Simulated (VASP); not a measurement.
CoW3: single point with PBEsol

CoW3:

```
Co W
1.0
     3.76179    0.00000    0.00000
     0.00000    3.76179    0.00000
     0.00000    0.00000    3.85824
Co W
1 3
Direct
  0.00000 0.00000 0.00000
  0.00000 0.50000 0.50000
  0.50000 0.00000 0.50000
  0.50000 0.50000 0.00000
```

This cell differs from its parent crystal: strain -0.025 along x and y, +0.000 along z.

```yaml
Program: VASP 6.6.1
Task: single point
Functional: PBEsol
Potentials_or_basis: VASP PAW PBE potentials, release 64 (Co, W_sv)
Cutoff: 520 eV
k_mesh: 12 × 12 × 12
Occupations: gaussian, width 0.15 eV
Spin: no spin polarisation
Dipole_correction: no
Further_INCAR_settings: ALGO = Fast; EDIFF = 1e-06; NBANDS = 34
```

| Quantity | Value |
| --- | --- |
| Pressure | 17.7 GPa |
| Band gap on the k mesh | zero (an odd number of electrons rules out a gap without spin polarisation) |

Stress tensor (GPa, compression positive):
```
18.21  0.00  0.00
 0.00 18.21  0.00
 0.00  0.00 16.80
```

Levels at points of the mesh, in eV from the Fermi level:
| k point | band 21 | band 22 | band 23 | band 24 | band 25 | band 26 | band 27 | band 28 | band 29 | band 30 |
| --- | --- | --- | --- | --- | --- | --- | --- | --- | --- | --- |
| (0.00, 0.00, 0.00) | -1.12 | -1.12 | 0.35 | 0.54 | 3.07 | 3.18 | 3.18 | 3.26 | 3.60 | 3.60 |
| (0.50, 0.00, 0.00) | -2.15 | -2.03 | -1.10 | 0.18 | 0.24 | 0.25 | 0.76 | 1.04 | 1.87 | 1.96 |
| (0.50, 0.50, 0.00) | -2.26 | -2.26 | -2.25 | -1.97 | -1.04 | 0.65 | 0.65 | 1.12 | 1.12 | 1.25 |
| (0.00, 0.00, 0.50) | -2.09 | -2.09 | -1.22 | -0.21 | 0.35 | 0.35 | 0.51 | 1.15 | 1.91 | 2.13 |
| (0.50, 0.00, 0.50) | -2.20 | -2.13 | -2.12 | -2.01 | -1.06 | 0.60 | 0.60 | 0.99 | 1.02 | 1.13 |
| (0.50, 0.50, 0.50) | -1.43 | -1.01 | -1.01 | -0.71 | 0.63 | 0.63 | 0.66 | 1.52 | 2.66 | 2.66 |

Wall time 3.7 min on 1 thread of Intel(R) Xeon(R) 6975P-C (Granite Rapids), on a shared host, peak memory 0.39 GiB.

Caveat: the cell differs from its parent crystal (strain -0.025 along x and y, +0.000 along z); the cell stands under pressure; the PAW data sets were made with another functional, which shifts forces and pressure a little; spin-orbit coupling is left out, which moves the levels of the heavy elements; the run has no spin polarisation. Spin polarisation is off, so any magnetic state and its effect on volume and gap are missing.
